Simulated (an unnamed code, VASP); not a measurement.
Two plane-wave programs on CaO

```
Ca O
1.0
     6.83117    0.00000    0.00000
     0.00000    6.83117    0.00000
     0.00000    0.00000    4.83148
Ca O
8 8
Direct
  0.50000 0.75001 0.74992
  0.74999 0.00000 0.24992
  0.00000 0.74999 0.75008
  0.75001 0.50000 0.25008
  0.50000 0.24999 0.74992
  0.25001 0.00000 0.24992
  0.00000 0.25001 0.75008
  0.24999 0.50000 0.25008
  0.00000 0.74998 0.25004
  0.75002 0.50000 0.75004
  0.50000 0.75002 0.24996
  0.74998 0.00000 0.74996
  0.00000 0.25002 0.25004
  0.24998 0.50000 0.75004
  0.50000 0.24998 0.24996
  0.25002 0.00000 0.74996
```

Alike in both runs: functional PBE; k mesh 4 × 4 × 4; occupations gaussian, width 0.1 eV; no spin polarisation.

The unnamed code relaxed the structure, and its values are those at the end. VASP's run is a single point on that final structure, the one shown.

|  | VASP | unnamed code |
| --- | --- | --- |
| version | VASP 6.6.1 | unnamed code |
| potentials or method | VASP PAW PBE potentials, release 64 (Ca_sv, O) | scalar-relativistic, plane waves, PAW |
| plane-wave cutoff (eV) | 520 | 420 |
| valence electrons in the cell | 128 | 128 |

VASP gave:

| Quantity | Value |
| --- | --- |
| gap on the k mesh at the Fermi level (eV) | 3.64 |
| least direct gap on the mesh (eV) | 3.64 |
| pressure (GPa) | 0.5 |

**Question.** What did the unnamed code give for the same quantities?

**Answer.** gap on the k mesh at the Fermi level (eV): 3.66; least direct gap on the mesh (eV): 3.66; pressure (GPa): 0.0.

Time and hardware:

- unnamed code: 209 s of wall time on 1 thread of an Intel Xeon at 2.7 GHz, started by `dft run input.yaml --threads 1 --pin off --max-ram 2560MiB --backend cpu --events-out ev --progress --plain --runs-dir out`.

Each time is that of a single run on a shared host, so it is rough. The unnamed code's time covers its whole relaxation, of 8 steps. The unnamed code was a development build. These times show the scale of the cost.
